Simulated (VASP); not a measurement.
Si3N4:

```
CELL_PARAMETERS angstrom
7.60454 0.00000 0.00000
-3.80227 6.58573 0.00000
0.00000 0.00000 2.90520
ATOMIC_POSITIONS crystal
Si 0.23108 0.82495 0.75000
Si 0.40614 0.23108 0.25000
Si 0.82495 0.59386 0.25000
Si 0.17505 0.40614 0.75000
Si 0.59386 0.76892 0.75000
Si 0.76892 0.17505 0.25000
N 0.33333 0.66667 0.75000
N 0.66667 0.33333 0.25000
N 0.96919 0.66985 0.75000
N 0.29934 0.96919 0.25000
N 0.66985 0.70066 0.25000
N 0.33015 0.29934 0.75000
N 0.03081 0.33015 0.25000
N 0.70066 0.03081 0.75000
```

* Program: VASP 6.6.1
* Task: relaxation of cell and atoms
* Functional: PBE
* Potentials or basis: VASP PAW PBE potentials, release 64 (Si, N)
* Cutoff: 600 eV
* k mesh: 4 × 4 × 10
* Occupations: gaussian, width 0.01 eV
* Spin: no spin polarisation

At the start: pressure 5.3 GPa; volume 10.39 Å³/atom.

**Question.** How do energy, volume and symmetry change on relaxing?

**Answer.** Over 8 steps the energy falls by 3.6 meV/atom and the volume is 10.62 Å³/atom (+2.1 %); space group P6_3/m (No. 176, to 0.1 Å) before and after.

The path:
| step | energy change (eV) | largest force (eV/Å) | pressure (GPa) | volume (Å³) |
| --- | --- | --- | --- | --- |
| 1 | 0.0000 | 0.0436 | 5.34 | 145.50 |
| 2 | 0.0391 | 0.0600 | -6.51 | 152.91 |
| 3 | -0.0510 | 0.0154 | -0.03 | 148.62 |
| 4 | -0.0510 | 0.0151 | 0.08 | 148.56 |
| 5 | -0.0510 | 0.0119 | 0.08 | 148.57 |
| 6 | -0.0511 | 0.0105 | 0.08 | 148.57 |
| 7 | -0.0511 | 0.0092 | -0.07 | 148.66 |
| 8 | -0.0511 | 0.0037 | -0.01 | 148.62 |

Final structure:
```xyz
14
Lattice="7.6600 0.0000 0.0000 -3.8300 6.6337 0.0000 0.0000 0.0000 2.9247" Properties=species:S:1:pos:R:3 pbc="T T T"
Si   -1.3891    5.4732    2.1935
Si    2.2255    1.5336    0.7312
Si    4.0453    3.9396    0.7312
Si   -0.2154    2.6941    2.1935
Si    1.6045    5.1002    2.1935
Si    5.2191    1.1606    0.7312
N     0.0000    4.4225    2.1935
N     3.8300    2.2112    0.7312
N     4.8585    4.4445    2.1935
N    -1.4198    6.4299    0.7312
N     2.4483    4.6484    0.7312
N     1.3816    1.9853    2.1935
N    -1.0285    2.1892    0.7312
N     5.2498    0.2039    2.1935
```

The PBE cell relaxation behind this (14 atoms in its input) took 15 min on one MPI rank of Intel Xeon 6975P-C (Granite Rapids). Command: `mpirun -np 1 vasp_std > vasp.out`. The host was shared, so the time is rough.
